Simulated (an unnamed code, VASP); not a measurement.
## Sn4Se3S: VASP beside the unnamed code

```
Sn Se S
1.0
     6.01271    0.00000    0.00000
     0.00000    6.01271    0.00000
     0.00000    0.00000    6.01271
Sn Se S
4 3 1
Direct
  0.50000 0.50000 0.50000
  0.00000 0.50000 0.00000
  0.50000 0.00000 0.00000
  0.00000 0.00000 0.50000
  0.50000 0.00000 0.50000
  0.00000 0.50000 0.50000
  0.50000 0.50000 0.00000
  0.00000 0.00000 0.00000
```

Alike in both runs: functional PBE; k mesh 6 × 6 × 6; occupations gaussian, width 0.02 eV; no spin polarisation.

The unnamed code relaxed the structure, and its values are those at the end. VASP's run is a single point on that final structure, the one shown.

|  | VASP | unnamed code |
| --- | --- | --- |
| version | VASP 6.6.1 | unnamed code |
| potentials or method | VASP PAW PBE potentials, release 64 (Sn_d, Se, S) | scalar-relativistic, plane waves, PAW |
| plane-wave cutoff (eV) | 520 | 420 |
| valence electrons in the cell | 80 | 110 |

|  | VASP | unnamed code | unnamed code less VASP |
| --- | --- | --- | --- |
| gap on the k mesh at the Fermi level (eV) | 0.26 | 0.27 | +0.001 |
| least direct gap on the mesh (eV) | 0.32 | 0.32 | +0.002 |
| pressure (GPa) | 0.0 | 0.0 | +0.01 |

VASP's potentials hold 80 valence electrons a cell and the unnamed code's 110, so a difference there can come from the potentials and not from the codes.

How long it took:

|  | VASP | unnamed code |
| --- | --- | --- |
| wall time | not given | 164 s |
| run on | 1 core | 1 thread |
| processor | Intel Xeon Platinum 8259CL (Skylake/Cascade Lake) | Arm Neoverse N1 |
| launch command | `mpirun -np 1 vasp_std > vasp.out` | `dft run input.yaml --threads 1 --pin off --max-ram 2560MiB --backend cpu --events-out ev --progress --plain --runs-dir out` |

Each time is that of a single run on a shared host, so it is rough. The unnamed code's time covers its whole relaxation, of 4 steps. The unnamed code was a development build.
